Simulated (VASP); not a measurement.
# NaMg5Cl11 in VASP: further runs

The runs below take NaMg5Cl11 through single point, with PBE.

Program: VASP 6.6.1. These are calculated values, not measurements. Logs are shortened: lines on timing, memory, paths and dates and some standing lists are left out, and cuts for length are marked.

### 1 The cell of the first run

The cell holds a disordered packing, 17 atoms: a = 7.339 Å, b = 7.493 Å, c = 8.059 Å, α = 92.73°, β = 92.60°, γ = 91.54°.

### 2 Single point, PBE

The input, INCAR:

```
PREC = Accurate
ENCUT = 520
EDIFF = 1E-6
ISMEAR = -1
SIGMA = 0.1379
LREAL = False
LASPH = True
NELM = 120
ALGO = Normal
ISIF = 2
LWAVE = False
LCHARG = True
GGA = PE
LELF = True
LVHAR = True
NBANDS = 61
GGA_COMPAT = False
```

The input, KPOINTS:

```
Automatic mesh
0
Gamma
  3 3 3
```

The input, POSCAR:

```
NaMg5Cl11
1.0
    7.3358240000     -0.1022000000     -0.1754900000
   -0.1022000000      7.4901820000     -0.1860490000
   -0.1754900000     -0.1860490000      8.0546370000
Na Cl Mg
1 11 5
Direct
    0.5825382773      0.9887609537      0.7115322837
    0.7951173320      0.3282054108      0.8640086456
    0.1535029908      0.5009341321      0.1036522079
    0.5124030967      0.1462330187      0.1086244157
    0.8509887450      0.1141470261      0.5184604009
    0.9333422934      0.8047558709      0.7152254846
    0.2387941598      0.3531228092      0.5350874546
    0.6281113035      0.7253044245      0.1039524415
    0.7210948832      0.4735893310      0.3800327049
    0.2271632100      0.8020003388      0.3582816209
    0.9876735019      0.9801632352      0.0382238639
    0.3356403429      0.8342209178      0.7960160385
    0.9295497555      0.4703311689      0.6242437629
    0.3285468058      0.8991872702      0.0808617140
    0.8716670928      0.6975581736      0.9770999782
    0.8208051116      0.1894526981      0.2210911027
    0.4038015198      0.5304547222      0.3367374276
```

Potentials or basis: VASP PAW PBE potentials, release 64 (Na_pv, Cl, Mg).

Command:

```console
$ cat potpaw_PBE.64/Na_pv/POTCAR potpaw_PBE.64/Cl/POTCAR potpaw_PBE.64/Mg/POTCAR > POTCAR
$ mpirun -np 1 vasp_std > vasp.out
```

OUTCAR:

```text
PREC = Accurate
   ENCUT = 520
   EDIFF = 1E-6
   ISMEAR = -1
   LREAL = False
   LASPH = True
   NELM = 120
   ISIF = 2
   GGA = PE

 ion  position               nearest neighbor table
   1  0.583  0.989  0.712-  12 2.27
   2  0.795  0.328  0.864-  13 2.48  15 2.90  16 3.11
   3  0.154  0.501  0.104-  17 2.56  15 2.76
   4  0.512  0.146  0.109-  14 2.26  16 2.41
   5  0.851  0.114  0.518-  16 2.49  13 2.80
   6  0.933  0.805  0.715-  15 2.35  13 2.58
   7  0.239  0.353  0.535-  17 2.47  13 2.58
   8  0.628  0.725  0.104-  15 2.11  14 2.59  17 2.96
   9  0.721  0.474  0.380-  17 2.39  13 2.44  16 2.57
  10  0.227  0.802  0.358-  17 2.45  14 2.52
  11  0.988  0.980  0.038-  15 2.28  16 2.49  14 2.60
  12  0.336  0.834  0.796-   1 2.27  14 2.33
  13  0.930  0.470  0.624-   9 2.44   2 2.48   7 2.58   6 2.58   5 2.80  15 3.29
  14  0.329  0.899  0.081-   4 2.26  12 2.33  10 2.52   8 2.59  11 2.60  17 3.57
  15  0.872  0.698  0.977-   8 2.11  11 2.28   6 2.35   3 2.76   2 2.90  13 3.29
  16  0.821  0.189  0.221-   4 2.41  11 2.49   5 2.49   9 2.57   2 3.11
  17  0.404  0.530  0.337-   9 2.39  10 2.45   7 2.47   3 2.56   8 2.96  14 3.57

  LATTYP: Found a triclinic cell.
 ALAT       =    10.6286676941
 B/A-ratio  =     0.7049979816
 C/A-ratio  =     1.6052271093
 COS(alpha) =     0.0007115926
 COS(beta)  =     0.6092632970
 COS(gamma) =     0.7236132419

  Lattice vectors:

 A1 = (   7.4380240000,  -7.5923820000,   0.0105590000)
 A2 = (   0.1022000000,  -7.4901820000,   0.1860490000)
 A3 = (  14.8471380000,  -0.0183510000,  -8.4056170000)

Analysis of symmetry for initial positions (statically):
=====================================================================
 Subroutine PRICEL returns:
 Original cell was already a primitive cell.

 Routine SETGRP: Setting up the symmetry group for a
 triclinic supercell.

 Subroutine GETGRP returns: Found  1 space group operations
 (whereof  1 operations were pure point group operations)
 out of a pool of  2 trial point group operations.

The static configuration has the point symmetry C_1 .

Analysis of symmetry for dynamics (positions and initial velocities):
=====================================================================
 Subroutine PRICEL returns:
 Original cell was already a primitive cell.

 Routine SETGRP: Setting up the symmetry group for a
 triclinic supercell.

 Subroutine GETGRP returns: Found  1 space group operations
 (whereof  1 operations were pure point group operations)
 out of a pool of  2 trial point group operations.

The dynamic configuration has the point symmetry C_1 .

 Subroutine INISYM returns: Found  1 space group operations
 (whereof  1 operations are pure point group operations),
 and found     1 'primitive' translations

----------------------------------------------------------------------------------------

                                     Primitive cell

  volume of cell :     442.0000

  direct lattice vectors                    reciprocal lattice vectors
     7.335824000 -0.102200000 -0.175490000     0.136416485  0.001936275  0.003016892
    -0.102200000  7.490182000 -0.186049000     0.001936275  0.133612231  0.003128411
    -0.175490000 -0.186049000  8.054637000     0.003016892  0.003128411  0.124290079

  length of vectors
     7.338634433  7.493189272  8.058696431     0.136463578  0.133662876  0.124366042

  position of ions in fractional coordinates (direct lattice)
     0.582538277  0.988760954  0.711532284
     0.795117332  0.328205411  0.864008646
     0.153502991  0.500934132  0.103652208
     0.512403097  0.146233019  0.108624416
     0.850988745  0.114147026  0.518460401
     0.933342293  0.804755871  0.715225485
[... 9 lines left out ...]
     0.820805112  0.189452698  0.221091103
     0.403801520  0.530454722  0.336737428

  ion indices of the primitive-cell ions
   primitive index   ion index
                 1           1
                 2           2
                 3           3
                 4           4
                 5           5
                 6           6
[... 9 lines left out ...]
                16          16
                17          17

----------------------------------------------------------------------------------------

 KPOINTS: Automatic mesh

Automatic generation of k-mesh.
 Grid dimensions read from file:
 generate k-points for:    3    3    3

 Generating k-lattice:

  Cartesian coordinates                     Fractional coordinates (reciprocal lattice)
     0.045472162  0.000645425  0.001005631     0.333333333 -0.000000000  0.000000000
     0.000645425  0.044537410  0.001042804     0.000000000  0.333333333  0.000000000
     0.001005631  0.001042804  0.041430026     0.000000000  0.000000000  0.333333333

  Length of vectors
     0.045487859  0.044554292  0.041455347

  Shift w.r.t. Gamma in fractional coordinates (k-lattice)
     0.000000000  0.000000000  0.000000000

 Subroutine IBZKPT returns following result:
 ===========================================

 Found     14 irreducible k-points:

 Following reciprocal coordinates:
            Coordinates               Weight
  0.000000  0.000000  0.000000      1.000000
  0.333333 -0.000000 -0.000000      2.000000
  0.000000  0.333333 -0.000000      2.000000
  0.333333  0.333333 -0.000000      2.000000
 -0.333333  0.333333 -0.000000      2.000000
 -0.000000 -0.000000  0.333333      2.000000
  0.333333  0.000000  0.333333      2.000000
 -0.333333  0.000000  0.333333      2.000000
  0.000000  0.333333  0.333333      2.000000
  0.333333  0.333333  0.333333      2.000000
 -0.333333  0.333333  0.333333      2.000000
  0.000000 -0.333333  0.333333      2.000000
  0.333333 -0.333333  0.333333      2.000000
 -0.333333 -0.333333  0.333333      2.000000
   k-points           NKPTS =     14   k-points in BZ     NKDIM =     14   number of bands    NBANDS=     61
   number of dos      NEDOS =    301   number of ions     NIONS =     17
   total plane-waves  NPLWV = 188160
   dimension x,y,z NGX =    56 NGY =   56 NGZ =   60
   dimension x,y,z NGXF=   112 NGYF=  112 NGZF=  120
   ions per type =               1  11   5
   NGX,Y,Z   is equivalent  to a cutoff of  12.69, 12.42, 12.38 a.u.
   NGXF,Y,Z  is equivalent  to a cutoff of  25.37, 24.85, 24.76 a.u.
 SYSTEM =  unknown system
   PREC   = accura    normal or accurate (medium, high low for compatibility)
   ISTART =      0    job   : 0-new  1-cont  2-samecut
   ICHARG =      2    charge: 1-file 2-atom 10-const
   ISPIN  =      1    spin polarized calculation?
   LNONCOLLINEAR =      F non collinear calculations
   LSORBIT =      F    spin-orbit coupling
   LASPH  =      T    aspherical Exc in radial PAW
   ENCUT  =  520.0 eV  38.22 Ry    6.18 a.u.  13.64 13.93 14.98*2*pi/ulx,y,z
   NELM   =    120;   NELMIN=  2; NELMDL= -5     # of ELM steps
   EDIFF  = 0.1E-05   stopping-criterion for ELM
   LREAL  =      F    real-space projection
   EDIFFG = 0.1E-04   stopping-criterion for IOM
   NSW    =      0    number of steps for IOM
   IBRION =     -1    ionic relax: 0-MD 1-quasi-New 2-CG
   NFREE  =      0    steps in history (QN), initial steepest desc. (CG)
   ISIF   =      2    stress and relaxation
   ISYM   =      2    0-nonsym 1-usesym 2-fastsym
   POTIM  = 0.5000    time-step for ionic-motion
   TEBEG  =    0.0;   TEEND  =   0.0 temperature during run
   PSTRESS=    0.0 pullay stress
   NELECT =      94.0000    total number of electrons
   NUPDOWN=      -1.0000    fix difference up-down
   EMIN   =  10.00;   EMAX   =-10.00  energy-range for DOS
   EFERMI =   0.00;   METHOD = LEGACY
   ISMEAR =    -1;   SIGMA  =   0.14  broadening in eV -4-tet -1-fermi 0-gaus
   EFERMI_NEDOS =   21; number of points for ismear=-14 and -15
   IALGO  =     38    algorithm
   IMIX   =      4    mixing-type and parameters
     AMIX     =   0.40;   BMIX     =  1.00
     AMIX_MAG =   1.60;   BMIX_MAG =  1.00
  volume/ion in A,a.u.               =      26.00       175.46
  Fermi-wavevector in a.u.,A,eV,Ry     =   0.977185  1.846612 12.992069  0.954890
  Thomas-Fermi vector in A             =   2.107862
   LORBIT       =      0    0 simple, 1 ext, 2 COOP (PROOUT), +10 PAW based schemes
   GGA     = PE    functional components
   LHFCALC =     F    Hartree Fock is set to
   AEXX    =    0.0000 exact exchange contribution
   IVDW    =     0    specifies the selected vdW correction
   LEPSILON=     F    determine dielectric tensor
   LRPA    =     F    only Hartree local field effects (RPA)
 non-spin polarized calculation
  energy-cutoff  :      520.00
  volume of cell :      442.00
 maximum number of plane-waves:     11919
 NGX is ok and might be reduce to    54

 number of electron      94.0000009 magnetization

 Free energy of the ion-electron system (eV)
  ---------------------------------------------------
  ext. energy  EPLUGINS =         0.00000000
  ---------------------------------------------------
  free energy    TOTEN  =       -55.09295975 eV

  energy without entropy =      -55.09295069  energy(sigma->0) =      -55.09295522

 E-fermi :   1.9587     XC(G=0):  -7.7165

 val. band max:        0.0411451750   @ k =   0.0000   0.0000   0.0000
 cond. band min:       3.4106381444   @ k =   0.0000   0.0000   0.0000
 fundamental gap:      3.3694929694
 Fermi energy:         1.9587060689

 k-point     1 :       0.0000    0.0000    0.0000
  band No.  band energies     occupation
      1     -21.7938      2.00000
      2     -21.7816      2.00000
      3     -21.7669      2.00000
      4     -14.9394      2.00000
      5     -14.6161      2.00000
      6     -14.2147      2.00000
[... 51 lines left out ...]
     58       7.1452      0.00000
     59       7.3981      0.00000

 k-point     2 :       0.3333   -0.0000   -0.0000
  band No.  band energies     occupation
      1     -21.7938      2.00000
      2     -21.7816      2.00000
      3     -21.7669      2.00000
      4     -14.9300      2.00000
      5     -14.5967      2.00000
      6     -14.2544      2.00000
[... 733 lines left out ...]
     58       7.1655      0.00000
     59       7.2366      0.00000

 k-point    14 :      -0.3333   -0.3333    0.3333
  band No.  band energies     occupation
      1     -21.7938      2.00000
      2     -21.7816      2.00000
      3     -21.7669      2.00000
      4     -14.9068      2.00000
      5     -14.6087      2.00000
      6     -14.2650      2.00000
[... 51 lines left out ...]
     58       7.3109      0.00000
     59       7.4054      0.00000
 [bands above 59 left out]

------------------------ aborting loop because EDIFF is reached ----------------------------------------

  FORCE on cell =-STRESS in cart. coord.  units (eV):
  Direction    XX          YY          ZZ          XY          YZ          ZX
  --------------------------------------------------------------------------------------
  -------------------------------------------------------------------------------------
  Total        5.5612640      5.7602509      5.1466569      2.7727997      1.4770098      1.3815028
  in kB       20.1586687     20.8799637     18.6557861     10.0509435      5.3539181      5.0077209
  external PRESSURE =      19.8981395 kB  Pullay stress =       0.0000000 kB

 VOLUME and BASIS-vectors are now :
 -----------------------------------------------------------------------------
  energy-cutoff  :      520.00
  volume of cell :      442.00
      direct lattice vectors                 reciprocal lattice vectors
     7.335824000 -0.102200000 -0.175490000     0.136416485  0.001936275  0.003016892
    -0.102200000  7.490182000 -0.186049000     0.001936275  0.133612231  0.003128411
    -0.175490000 -0.186049000  8.054637000     0.003016892  0.003128411  0.124290079

 POSITION                                       TOTAL-FORCE (eV/Angst)
 -----------------------------------------------------------------------------------
      4.04748      7.21408      5.44495         1.379826      1.103037     -0.661076
      5.64767      2.21631      6.75868         0.181292      1.233771     -0.109963
      1.05669      3.71712      0.71474        -0.246728     -0.420003     -0.529657
      3.72489      1.02273      0.75780         0.260155      1.102208      0.380527
      6.14005      0.67155      4.00543        -0.068244      0.347331     -1.399043
      6.63907      5.79931      5.44737        -0.931768     -2.326059     -0.729534
[... 9 lines left out ...]
      5.96312      1.29402      1.60152         0.081463     -0.298974      0.391385
      2.84891      3.86928      2.54274        -1.251177      0.107266     -0.144342
 -----------------------------------------------------------------------------------
    total drift:                               -0.000013     -0.000526      0.001026

  FREE ENERGIE OF THE ION-ELECTRON SYSTEM (eV)
  ---------------------------------------------------
  free  energy   TOTEN  =       -55.0929597511 eV

  energy  without entropy=      -55.0929506853  energy(sigma->0) =      -55.09295522
```

Run time: 13 min. Hardware: 1 thread of Oxide Virtual Turin-like, shared host; peak memory 0.56 GiB.

What came out:

| Property | Result |
| --- | --- |
| Free energy | -55.0930 eV |
| Pressure | 2.0 GPa |
| Largest force | 2.704 eV/Å |
| Band gap on the k mesh | 3.37 eV |

Forces in eV/Å, atoms in the order of the input:
```
Na   1.380  1.103 -0.661
Cl   0.181  1.234 -0.110
Cl  -0.247 -0.420 -0.530
Cl   0.260  1.102  0.381
Cl  -0.068  0.347 -1.399
Cl  -0.932 -2.326 -0.730
Cl   0.001  0.601 -0.102
Cl  -2.280  0.000  1.196
Cl   0.119  0.243  0.104
Cl   1.092  0.580  0.193
Cl   0.631  1.664  1.362
Cl  -0.782 -0.842  0.539
Mg   0.459 -0.539  0.122
Mg  -0.645 -0.965  0.272
Mg   2.000 -1.591 -0.884
Mg   0.081 -0.299  0.391
Mg  -1.251  0.107 -0.144
```

Levels at points of the mesh, in eV from the valence-band top:
```csv
k point,band 43,band 44,band 45,band 46,band 47,band 48,band 49,band 50,band 51,band 52
"(0.00, 0.00, 0.00)",-0.72,-0.63,-0.38,-0.08,0.00,3.37,4.88,5.65,5.72,5.95
```

Caveat: the atoms stand as in a frame of molecular dynamics.

[end of part 1 of 3]
